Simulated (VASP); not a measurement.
# TePt (P-6m2) in VASP: a series of runs, part 2 of 2

VASP 6.6.1. The steps go on from the part before.

## 5. Single point, r2SCAN0

This run uses another cell than the first one, of 26.14 Å³/atom.

POSCAR reads:

```
TePt
1.0
    3.9548758500      0.0000000000      0.0000000000
   -1.9774379300      3.4250229600      0.0000000000
    0.0000000000      0.0000000000      3.8597628900
Pt Te
1 1
Direct
    0.0000000000      0.0000000000      0.0000000000
    0.6666666667      0.3333333333      0.5000000000
```

INCAR.step1 reads:

```
SYSTEM = TePt
PREC     = Accurate       ! precision mode
ENCUT    = 440            ! plane-wave cutoff, eV
EDIFF    = 1E-5           ! SCF threshold, eV
ISMEAR   = -1             ! smearing method
SIGMA    = 0.05           ! smearing width, eV
LREAL    = .False.        ! projectors in reciprocal space
LASPH    = .True.         ! aspherical terms in the spheres
NELM     = 120            ! most SCF steps
ALGO     = Normal         ! electronic algorithm
ISIF     = 2              ! what is computed and relaxed
LWAVE    = .True.         ! write WAVECAR
GGA      = PE             ! functional
NBANDS   = 15             ! bands
GGA_COMPAT= .False.
```

INCAR.step2 reads:

```
SYSTEM = TePt
PREC     = Accurate       ! precision mode
ENCUT    = 440            ! plane-wave cutoff, eV
EDIFF    = 1E-6           ! SCF threshold, eV
ISMEAR   = -1             ! smearing method
SIGMA    = 0.05           ! smearing width, eV
LREAL    = .False.        ! projectors in reciprocal space
LASPH    = .True.         ! aspherical terms in the spheres
NELM     = 120            ! most SCF steps
ALGO     = Normal         ! electronic algorithm
ISIF     = 2              ! what is computed and relaxed
LWAVE    = .False.        ! write WAVECAR
LCHARG   = .True.         ! write CHGCAR
METAGGA  = R2SCAN         ! meta-GGA
LHFCALC  = .True.         ! exact exchange
AEXX     = 0.25           ! exact-exchange fraction
LMIXTAU  = .True.       
PRECFOCK = Normal       
LELF     = .True.         ! ELF
LVHAR    = .True.       
ISTART   = 1            
NBANDS   = 15             ! bands
GGA_COMPAT= .False.
```

KPOINTS reads:

```
regular mesh
0
Gamma
  4 4 4
  0 0 0
```

Launch:

```console
cat potpaw_PBE.64/Pt/POTCAR potpaw_PBE.64/Te/POTCAR > POTCAR
cp INCAR.step1 INCAR
mpirun -np 1 vasp_std > vasp.out
cp INCAR.step2 INCAR
mpirun -np 1 vasp_std > vasp.out
```

Wall time 8.1 min (1 thread of Intel Xeon Platinum 8375C at 2.90GHz (Ice Lake), shared host); peak memory 0.17 GiB.

It converged, with:

* Free energy: -62.5854 eV
* Pressure: -16.3 GPa
* Band gap on the k mesh: zero (bands 8 and 9 overlap by 2.03 eV)

Stress tensor (GPa, compression positive):
```
-13.58   0.00   0.00
  0.00 -13.58   0.00
  0.00   0.00 -21.64
```

Levels at points of the mesh, in eV from the Fermi level:
```csv
k point,band 5,band 6,band 7,band 8,band 9,band 10,band 11,band 12
"(0.00, 0.00, 0.00)",-3.09,-3.09,-2.15,1.13,1.13,1.33,7.25,7.66
"(0.50, 0.00, 0.00)",-3.45,-3.21,-2.70,-1.98,1.99,3.35,6.68,8.36
"(0.00, 0.00, 0.50)",-3.69,-3.69,-3.09,1.38,1.38,6.02,6.79,10.08
"(0.50, 0.00, 0.50)",-3.06,-2.91,-2.43,-1.57,-0.64,2.26,5.76,6.65
```

Caveat: the k points lie up to 0.46 Å⁻¹ apart, too coarse for converged energies and pressures of a metal; the PAW data sets were made with another functional, which shifts forces and pressure a little; spin-orbit coupling is left out, which moves the levels of the heavy elements.

## 6. Single point, r2SCANh

This run uses another cell than the first one, of 26.14 Å³/atom.

POSCAR is that of step 5.

INCAR.step1 reads:

```
ALGO = Normal
EDIFF = 1E-5
ENCUT = 440
GGA = PE
GGA_COMPAT = F
ISIF = 2
ISMEAR = -1
LASPH = T
LCHARG = F
LREAL = F
LWAVE = T
NBANDS = 15
NELM = 120
PREC = Accurate
SIGMA = 0.05
```

INCAR.step2 reads:

```
AEXX = 0.1
ALGO = Normal
EDIFF = 1E-6
ENCUT = 440
GGA_COMPAT = F
ISIF = 2
ISMEAR = -1
ISTART = 1
LASPH = T
LCHARG = F
LHFCALC = T
LMIXTAU = T
LREAL = F
LWAVE = F
METAGGA = R2SCAN
NBANDS = 15
NELM = 120
PREC = Accurate
PRECFOCK = Normal
SIGMA = 0.05
```

KPOINTS reads:

```
k-points
0
Gamma
  4 4 4
```

Potentials or basis: VASP PAW PBE potentials, release 64 (Pt, Te).

Launch:

```console
cat potpaw_PBE.64/Pt/POTCAR potpaw_PBE.64/Te/POTCAR > POTCAR
cp INCAR.step1 INCAR
mpirun -np 1 vasp_std > vasp.out
cp INCAR.step2 INCAR
mpirun -np 1 vasp_std > vasp.out
```

OUTCAR:

```text
AEXX = 0.1
   EDIFF = 1E-6
   ENCUT = 440
   ISIF = 2
   ISMEAR = -1
   ISTART = 1
   LASPH = T
   LHFCALC = T
   LREAL = F
   METAGGA = R2SCAN
   NELM = 120
   PREC = Accurate
   PRECFOCK = Normal

 ion  position               nearest neighbor table
   1  0.000  0.000  0.000-   2 2.99   2 2.99   2 2.99   2 2.99   2 2.99   2 2.99
   2  0.667  0.333  0.500-   1 2.99   1 2.99   1 2.99   1 2.99   1 2.99   1 2.99

  LATTYP: Found a hexagonal cell.
 ALAT       =     3.9548758500
 C/A-ratio  =     0.9759504562

[... 398 lines left out ...]
------------------------ aborting loop because EDIFF is reached ----------------------------------------

  FORCE on cell =-STRESS in cart. coord.  units (eV):
  Direction    XX          YY          ZZ          XY          YZ          ZX
  --------------------------------------------------------------------------------------
  -------------------------------------------------------------------------------------
  Total       -3.9623910     -3.9623910     -6.4443427      0.0000000      0.0000000      0.0000000
  in kB     -121.4257911   -121.4257914   -197.4841479      0.0000002      0.0000000      0.0000000
  external PRESSURE =    -146.7785768 kB  Pullay stress =       0.0000000 kB

 VOLUME and BASIS-vectors are now :
 -----------------------------------------------------------------------------
  energy-cutoff  :      440.00
  volume of cell :       52.28
      direct lattice vectors                 reciprocal lattice vectors
     3.954875850  0.000000000  0.000000000     0.252852438  0.145984423  0.000000000
    -1.977437930  3.425022960  0.000000000     0.000000000  0.291968846  0.000000000
     0.000000000  0.000000000  3.859762890     0.000000000  0.000000000  0.259083272

 POSITION                                       TOTAL-FORCE (eV/Angst)
 -----------------------------------------------------------------------------------
      0.00000      0.00000      0.00000         0.000000      0.000000      0.000000
      1.97744      1.14167      1.92988         0.000000      0.000000      0.000000
 -----------------------------------------------------------------------------------
    total drift:                               -0.000003      0.000004      0.000000

  FREE ENERGIE OF THE ION-ELECTRON SYSTEM (eV)
  ---------------------------------------------------
  free  energy   TOTEN  =       -70.7810141981 eV

  energy  without entropy=      -70.7753481934  energy(sigma->0) =      -70.77818120
```

OUTCAR.step1:

```text
EDIFF = 1E-5
   ENCUT = 440
   GGA = PE
   ISIF = 2
   ISMEAR = -1
[... 423 lines left out ...]
 -----------------------------------------------------------------------------------
      0.00000      0.00000      0.00000        -0.000000      0.000000      0.000000
      1.97744      1.14167      1.92988         0.000000     -0.000000      0.000000
 -----------------------------------------------------------------------------------
    total drift:                               -0.000000      0.000000      0.000000

  FREE ENERGIE OF THE ION-ELECTRON SYSTEM (eV)
  ---------------------------------------------------
  free  energy   TOTEN  =        -8.7825766420 eV

  energy  without entropy=       -8.7673795582  energy(sigma->0) =       -8.77497810
```

Wall time 7.6 min (1 thread of Intel Xeon Platinum 8375C at 2.90GHz (Ice Lake), shared host); peak memory 0.17 GiB.

Results:

```
Free energy            : -70.7810 eV
Pressure               : -14.7 GPa
Band gap on the k mesh : zero (bands 8 and 9 overlap by 1.76 eV)
```

Levels at points of the mesh, in eV from the Fermi level:
```tsv
k point	band 5	band 6	band 7	band 8	band 9	band 10	band 11	band 12
(0.00, 0.00, 0.00)	-2.47	-2.47	-1.76	1.06	1.06	1.06	6.93	7.25
(0.50, 0.00, 0.00)	-2.75	-2.58	-1.95	-1.45	1.77	3.04	6.26	7.86
(0.00, 0.00, 0.50)	-2.88	-2.88	-2.27	1.19	1.19	5.81	6.23	9.49
(0.50, 0.00, 0.50)	-2.23	-2.14	-1.79	-1.07	-0.52	2.00	5.44	6.21
```

Caveat: the k points lie up to 0.46 Å⁻¹ apart, too coarse for converged energies and pressures of a metal; the PAW data sets were made with another functional, which shifts forces and pressure a little; spin-orbit coupling is left out, which moves the levels of the heavy elements.

## 7. Single point, r2SCAN50

This run uses another cell than the first one, of 26.14 Å³/atom.

POSCAR is that of step 6.

INCAR.step1 reads:

```
  ALGO = Normal
  EDIFF = 1E-5
  ENCUT = 440
  GGA = PE
  GGA_COMPAT = False
  ISIF = 2
  ISMEAR = -1
  LASPH = True
  LCHARG = False
  LREAL = False
  LWAVE = True
  NBANDS = 15
  NELM = 120
  PREC = Accurate
  SIGMA = 0.05
```

INCAR.step2 reads:

```
  AEXX = 0.5
  ALGO = Normal
  EDIFF = 1E-6
  ENCUT = 440
  GGA_COMPAT = False
  ISIF = 2
  ISMEAR = -1
  ISTART = 1
  LASPH = True
  LCHARG = False
  LHFCALC = True
  LMIXTAU = True
  LREAL = False
  LWAVE = False
  METAGGA = R2SCAN
  NBANDS = 15
  NELM = 120
  PREC = Accurate
  PRECFOCK = Normal
  SIGMA = 0.05
```

KPOINTS is that of step 6.

Launch:

```console
cat potpaw_PBE.64/Pt/POTCAR potpaw_PBE.64/Te/POTCAR > POTCAR
cp INCAR.step1 INCAR
mpirun -np 1 vasp_std > vasp.out
cp INCAR.step2 INCAR
mpirun -np 1 vasp_std > vasp.out
```

Wall time 8.6 min (1 thread of Intel Xeon Platinum 8375C at 2.90GHz (Ice Lake), shared host); peak memory 0.17 GiB.

The run converged. Its results:

- Free energy: -49.1939 eV
- Pressure: -18.9 GPa
- Band gap on the k mesh: zero (bands 8 and 9 overlap by 2.51 eV)

Stress tensor (GPa, compression positive):
```
-15.96   0.00   0.00
  0.00 -15.96   0.00
  0.00   0.00 -24.68
```

Levels at points of the mesh, in eV from the Fermi level:
```csv
k point,band 6,band 7,band 8,band 9,band 10,band 11
"(0.00, 0.00, 0.00)",-4.14,-2.78,1.25,1.25,1.72,7.82
"(0.50, 0.00, 0.00)",-4.27,-3.99,-2.81,2.38,3.82,7.38
"(0.00, 0.00, 0.50)",-5.07,-4.46,1.74,1.74,6.25,7.73
"(0.50, 0.00, 0.50)",-4.24,-3.52,-2.42,-0.78,2.70,6.31
```

Caveat: the k points lie up to 0.46 Å⁻¹ apart, too coarse for converged energies and pressures of a metal; the PAW data sets were made with another functional, which shifts forces and pressure a little; spin-orbit coupling is left out, which moves the levels of the heavy elements.

## 8. Overview

```tsv
level	cell	cutoff (eV)	share of exact exchange	screening parameter	gap on the mesh (eV)	pressure (GPa)
PBEsol-based screened hybrid with 25 % exact exchange	a = 3.798, b = 3.798, c = 3.414 Å, angles 90.0, 90.0, 120.0°, 2 atoms	400	0.25	0.207 1/Å	none	-0.6
HF	a = 3.993, b = 3.993, c = 3.424 Å, angles 90.0, 90.0, 120.0°, 2 atoms	400	1	-	none	-7.5
HF	a = 3.955, b = 3.955, c = 3.860 Å, angles 90.0, 90.0, 120.0°, 2 atoms	400	1	-	none	-14.6
r2SCAN0	a = 3.955, b = 3.955, c = 3.860 Å, angles 90.0, 90.0, 120.0°, 2 atoms	440	0.25	-	none	-16.3
r2SCANh	a = 3.955, b = 3.955, c = 3.860 Å, angles 90.0, 90.0, 120.0°, 2 atoms	440	0.1	-	none	-14.7
r2SCAN50	a = 3.955, b = 3.955, c = 3.860 Å, angles 90.0, 90.0, 120.0°, 2 atoms	440	0.5	-	none	-18.9
```

Alike in all rows: task single point; potentials or basis VASP PAW PBE potentials, release 64 (Pt, Te); no spin polarisation; k mesh 4 × 4 × 4; smearing fermi-dirac 0.05 eV.

Caveats: all runs use coarse meshes; the PAW data sets were made with another functional, which shifts forces and pressure a little; spin-orbit coupling is left out, which moves the levels of the heavy elements.

Total energies depend on the potentials used, so only differences within one code and one set of settings carry meaning.
